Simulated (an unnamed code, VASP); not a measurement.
# TaSi2: VASP beside the unnamed code

File POSCAR:

```
TaSi2
1.0
    4.7800000000      0.0000000000      0.0000000000
   -2.3900000000      4.1396014301      0.0000000000
    0.0000000000      0.0000000000      6.5640000000
Ta Si
3 6
Direct
    0.5000000000      0.0000000000      0.5000000000
    0.5000000000      0.5000000000      0.8333333333
    0.0000000000      0.5000000000      0.1666666667
    0.1666500000      0.3333000000      0.5000000000
    0.8333500000      0.1666500000      0.8333333333
    0.6667000000      0.8333500000      0.1666666667
    0.8333500000      0.6667000000      0.5000000000
    0.1666500000      0.8333500000      0.8333333333
    0.3333000000      0.1666500000      0.1666666667
```

File INCAR.step1:

```
PREC     = Accurate       # precision mode
ENCUT    = 550            # plane-wave cutoff, eV
ISMEAR   = 0              # smearing method
SIGMA    = 0.1            # smearing width, eV
LREAL    = F              # projectors in reciprocal space
LASPH    = T              # aspherical terms in the spheres
NELM     = 120            # most SCF steps
NBANDS   = 38             # bands
GGA      = PE             # functional
ALGO     = Normal         # electronic algorithm
EDIFF    = 1E-5           # SCF threshold, eV
LWAVE    = T              # write WAVECAR
LCHARG   = F              # write CHGCAR
GGA_COMPAT= F
```

The input INCAR.step2:

```
PREC     = Accurate       # precision mode
ENCUT    = 550            # plane-wave cutoff, eV
EDIFF    = 1E-6           # SCF threshold, eV
ISMEAR   = 0              # smearing method
SIGMA    = 0.1            # smearing width, eV
LREAL    = F              # projectors in reciprocal space
LASPH    = T              # aspherical terms in the spheres
NELM     = 120            # most SCF steps
ALGO     = Normal         # electronic algorithm
ISIF     = 2              # what is computed and relaxed
LWAVE    = F              # write WAVECAR
LCHARG   = F              # write CHGCAR
METAGGA  = R2SCAN         # meta-GGA
LMIXTAU  = T            
NBANDS   = 38             # bands
ISTART   = 1            
GGA_COMPAT= F
```

The input KPOINTS:

```
regular mesh
0
Gamma
  6 6 4
```

Input for the unnamed code:

```yaml
crystal:
  lattice:
    - [4.78, 0.0, 0.0]
    - [-2.39, 4.1396014301, 0.0]
    - [0.0, 0.0, 6.564]
  atoms:
    - { symbol: Ta, position: [0.5, 0.0, 0.5] }
    - { symbol: Ta, position: [0.5, 0.5, 0.8333333333] }
    - { symbol: Ta, position: [0.0, 0.5, 0.1666666667] }
    - { symbol: Si, position: [0.16665, 0.3333, 0.5] }
    - { symbol: Si, position: [0.83335, 0.16665, 0.8333333333] }
    - { symbol: Si, position: [0.6667, 0.83335, 0.1666666667] }
    - { symbol: Si, position: [0.83335, 0.6667, 0.5] }
    - { symbol: Si, position: [0.16665, 0.83335, 0.8333333333] }
    - { symbol: Si, position: [0.3333, 0.16665, 0.1666666667] }
basis:
  ecutwfc: 500
kpoints:
  mp_grid: { grid: [6, 6, 4] }
hamiltonian:
  xc: r2scan
scf:
  occupations: { method: gaussian, width: 0.1 }
output:
  forces: true
  stress: true
  eigenvalues: true
```

Alike in both runs: task single point; functional r2SCAN; k mesh 6 × 6 × 4; occupations gaussian, width 0.1 eV; no spin polarisation.

|  | VASP | unnamed code |
| --- | --- | --- |
| version | VASP 6.6.1 | unnamed code |
| potentials or method | VASP PAW PBE potentials, release 64 (Ta_pv, Si) | scalar-relativistic, plane waves, PAW |
| plane-wave cutoff (eV) | 550 | 500 |
| valence electrons in the cell | 57 | 63 |

```csv
,VASP,unnamed code,unnamed code less VASP
gap on the k mesh at the Fermi level (eV),none,none,-
pressure (GPa),0.5,0.2,-0.30
"traceless stress, the component that is largest in VASP (GPa)",1.65,1.71,+0.060
rms of the force components (eV/Å),0.388,0.384,-0.0038
```

VASP's potentials were made for PBE, not for r2SCAN. Atom by atom the forces differ by 0.004 eV/Å (rms over components). A gap of «none» marks a metal or a gap that the smearing closes. With one functional, cell and mesh, what is left measures potentials, basis and numerics. VASP's potentials hold 57 valence electrons a cell and the unnamed code's 63, so a difference there can come from the potentials and not from the codes.

Neither program's run includes spin-orbit coupling.

How long it took:

|  | VASP | unnamed code |
| --- | --- | --- |
| wall time | not given | 19 s |
| run on | 1 core | 2 threads |
| processor | Intel Xeon 8259CL | Intel Xeon at 2.5 GHz (Skylake/Cascade Lake) |
| launch command | `mpirun -np 1 vasp_std > vasp.out` | `dft run input.yaml --threads 2 --pin off --max-ram 5120MiB --backend cpu --events-out ev --progress --plain --runs-dir out` |

Each time is that of a single run on a shared host, so it is rough. A run may also have computed things that aren't shown. The unnamed code was a development build. These times show the scale of the cost.
